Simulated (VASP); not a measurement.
Input of a VASP 6.6.1 run:

File INCAR:

```
SYSTEM = WS2
PREC = Accurate
ENCUT = 520
EDIFF = 1E-8
ISMEAR = 0
SIGMA = 0.01
LREAL = .FALSE.
LASPH = .TRUE.
NELM = 80
ALGO = Normal
ISIF = 2
LWAVE = .FALSE.
LCHARG = .FALSE.
GGA = PE
IBRION = 8
NSW = 1
LEPSILON = .TRUE.
KPAR = 2
```

File KPOINTS:

```
Automatic mesh
0
G
  12 12 2
  0 0 0
```

The input POSCAR:

```
WS2
1.0
    3.1877269974      0.0000000000      0.0000000000
   -1.5938634987      2.7606525601      0.0000000000
    0.0000000000      0.0000000000     14.8896718277
W S
2 4
Direct
    0.3333333333      0.6666666667      0.2500000000
    0.6666666667      0.3333333333      0.7500000000
    0.3333333333      0.6666666667      0.6444822025
    0.6666666667      0.3333333333      0.1444822025
    0.3333333333      0.6666666667      0.8555177975
    0.6666666667      0.3333333333      0.3555177975
```

Potentials or basis: VASP PAW PBE potentials, release 64 (W_sv, S).

The run is started by

```sh
$ cat potpaw_PBE.64/W_sv/POTCAR potpaw_PBE.64/S/POTCAR > POTCAR
$ mpirun -np 2 vasp_std > vasp.out
```

(1) Estimate the electronic dielectric tensor (diagonal).

(2) What does it give for the Born charges (mean of the diagonal)?

(3) What does it give for the highest phonon frequency at Γ, LO-TO splitting left out?

Answers

(1) 11.60, 11.60, 3.24.

(2) W -0.37; S +0.19 e.

(3) 426 cm⁻¹.

Run time: the PBE phonon run behind this took 24 min on 2 MPI ranks of Intel Xeon 6975P-C (Granite Rapids). The host was shared, so the time is rough.
